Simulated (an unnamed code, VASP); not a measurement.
# TaS2: VASP beside the unnamed code

File INCAR:

```
PREC = Accurate
ENCUT = 500
EDIFF = 1E-6
ISMEAR = -1
SIGMA = 0.05
LREAL = F
LASPH = T
NELM = 200
ALGO = Normal
ISIF = 2
LWAVE = F
LCHARG = T
LMAXMIX = 4
LDAU = T
LDAUTYPE = 2
LDAUL = 2 -1
LDAUU = 6 0
LDAUJ = 0 0
LDAUPRINT = 1
LELF = T
LVHAR = T
NBANDS = 18
GGA_COMPAT = F
```

The input KPOINTS:

```
Automatic mesh
0
Gamma
  9 9 5
```

The input POSCAR:

```
TaS2
1.0
    3.3500000000      0.0000000000      0.0000000000
   -1.6750000000      2.9011851027      0.0000000000
    0.0000000000      0.0000000000      5.8600000000
Ta S
1 2
Direct
    0.0000000000      0.0000000000      0.0000000000
    0.6666666667      0.3333333333      0.7500000000
    0.3333333333      0.6666666667      0.2500000000
```

input.yaml

```yaml
crystal:
  lattice:
    - [3.35, 0.0, 0.0]
    - [-1.675, 2.9011851027, 0.0]
    - [0.0, 0.0, 5.86]
  atoms:
    - { symbol: Ta, position: [0.0, 0.0, 0.0] }
    - { symbol: S, position: [0.6666666667, 0.3333333333, 0.75] }
    - { symbol: S, position: [0.3333333333, 0.6666666667, 0.25] }
hamiltonian:
  xc: lda
  pseudopotentials: { kind: paw }
  hubbard: { sites: [{ species: Ta, l: d, u_eff: 6.0 }] }
kpoints:
  mp_grid: { grid: [9, 9, 5] }
  band_path:
    path:
      - [[0.0, 0.0, 0.0], [0.5, 0.0, 0.0], [0.3333333333, 0.3333333333, 0.0], [0.0, 0.0, 0.0], [0.0, 0.0, 0.5], [0.5, 0.0, 0.5], [0.3333333333, 0.3333333333, 0.5], [0.0, 0.0, 0.5]]
      - [[0.5, 0.0, 0.5], [0.5, 0.0, 0.0]]
      - [[0.3333333333, 0.3333333333, 0.0], [0.3333333333, 0.3333333333, 0.5]]
    npoints: 14
scf:
  occupations: { method: fermi_dirac, width: 0.05 }
  n_extra_bands: 7
output:
  forces: true
  stress: true
  eigenvalues: true
  fatbands: true
```

Alike in both runs: functional LDA; k mesh 9 × 9 × 5; occupations fermi-dirac, width 0.05 eV; no spin polarisation; Hubbard terms Ta d U = 6.0 eV.

|  | VASP | unnamed code |
| --- | --- | --- |
| version | VASP 6.6.1 | unnamed code |
| potentials or method | VASP PAW LDA potentials, release 64 (Ta_pv, S) | unnamed-code PAW |
| plane-wave cutoff (eV) | 500 | 420 |
| valence electrons in the cell | 23 | 25 |
| task | single point | band structure |

The unnamed code gave:

- gap on the k mesh at the Fermi level (eV): none
- pressure (GPa): 4.7
- traceless stress, the component that is largest in VASP (GPa): 1.53
- rms of the force components (eV/Å): 0.422

Task: Estimate VASP's values.

Result: gap on the k mesh at the Fermi level (eV): none; pressure (GPa): 8.8; traceless stress, the component that is largest in VASP (GPa): 2.01; rms of the force components (eV/Å): 0.683.

LDA's correlation is that of Perdew and Zunger in VASP and of Perdew and Wang (1992) in the unnamed code. The programs project onto different local orbitals, so the same U acts differently, and such runs can settle in different states. Atom by atom the forces differ by 0.261 eV/Å (rms over components). A gap of «none» marks a metal or a gap that the smearing closes. VASP's potentials hold 23 valence electrons a cell and the unnamed code's 25, so a difference there can come from the potentials and not from the codes.

Neither program's run includes spin-orbit coupling.

Run times:

|  | VASP | unnamed code |
| --- | --- | --- |
| wall time | not given | 3.6 s |
| run on | 1 core | 2 threads |
| processor | AMD EPYC 7R13 (Zen 3) | Intel Xeon Platinum 8488C (Sapphire Rapids) |
| launch command | `mpirun -np 1 vasp_std > vasp.out` | `dft run input.yaml --threads 2 --pin off --max-ram 5120MiB --backend cpu --events-out ev --progress --plain --runs-dir out` |

Each time is that of a single run on a shared host, so it is rough. A time includes anything else that the run computed. The unnamed code was a development build.
